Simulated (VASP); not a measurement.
A run of VASP 6.6.1:

Contents of INCAR:

```
PREC = Accurate ; ENCUT = 520
EDIFF = 1E-6 ; ISMEAR = 0
SIGMA = 0.1 ; LREAL = False
LASPH = True ; NELM = 60
ALGO = Fast ; ISIF = 2
LWAVE = False ; LCHARG = False
GGA = PE ; NBANDS = 24
```

File KPOINTS:

```
Automatic mesh
0
Gamma
  10 10 10
```

The input POSCAR:

```
Na3Ti
1.0
    4.8417030743      0.0000000000      0.0000000000
    0.0000000000      4.8417030743      0.0000000000
    0.0000000000      0.0000000000      4.8417030743
Na Ti
3 1
Direct
    0.0000000000      0.5000000000      0.5000000000
    0.5000000000      0.0000000000      0.5000000000
    0.5000000000      0.5000000000      0.0000000000
    0.0000000000      0.0000000000      0.0000000000
```

Potentials or basis: VASP PAW PBE potentials, release 64 (Na_pv, Ti_sv).

Command:

```bash
$ cat potpaw_PBE.64/Na_pv/POTCAR potpaw_PBE.64/Ti_sv/POTCAR > POTCAR
$ mpirun -np 1 vasp_std > vasp.out
```

Hardware: 1 thread of Intel Xeon 8259CL, with other jobs on the host.

**Question.** How long does it take, and how much memory?

**Answer.** It took 4.3 min on 1 thread of Intel Xeon 8259CL, with other jobs on the host, peak memory 0.29 GiB. Counts: scf iterations 28, k points 56.
